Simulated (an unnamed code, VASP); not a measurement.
KI: VASP beside the unnamed code

```
K I
1.0
     0.00000    3.54620    3.54620
     3.54620    0.00000    3.54620
     3.54620    3.54620    0.00000
K I
1 1
Direct
  0.00000 0.00000 0.00000
  0.50000 0.50000 0.50000
```

Alike in both runs: task single point; functional PBE0; k mesh 6 × 6 × 6; occupations fermi-dirac, width 0.02 eV; no spin polarisation.

```csv
,VASP,unnamed code
version,VASP 6.6.1,unnamed code
potentials or method,"VASP PAW PBE potentials, release 64 (K_sv, I)",PAW plane waves
plane-wave cutoff (eV),520,420
valence electrons in the cell,16,26
```

```csv
,VASP,unnamed code,unnamed code less VASP
gap on the k mesh at the Fermi level (eV),5.62,5.62,+0.004
pressure (GPa),0.2,0.2,0.00
```

The functional is the same, so the differences come from potentials, cutoffs and numerics. VASP's potentials hold 16 valence electrons a cell and the unnamed code's 26, so a difference there can come from the potentials and not from the codes. The unnamed code's warnings: stress exchange threshold loose, stress scf threshold loose.

Neither program's run includes spin-orbit coupling.

Cost of the runs:

- unnamed code: 22 s of wall time on 2 threads of an AMD EPYC 9R45 (Zen 5), started by `dft run input.yaml --threads 2 --pin off --max-ram 5632MiB --backend cpu --events-out ev --progress --plain --runs-dir out`.

Each run was timed once on a shared host, so it is rough. A time includes anything else that the run computed. The unnamed code was a development build.
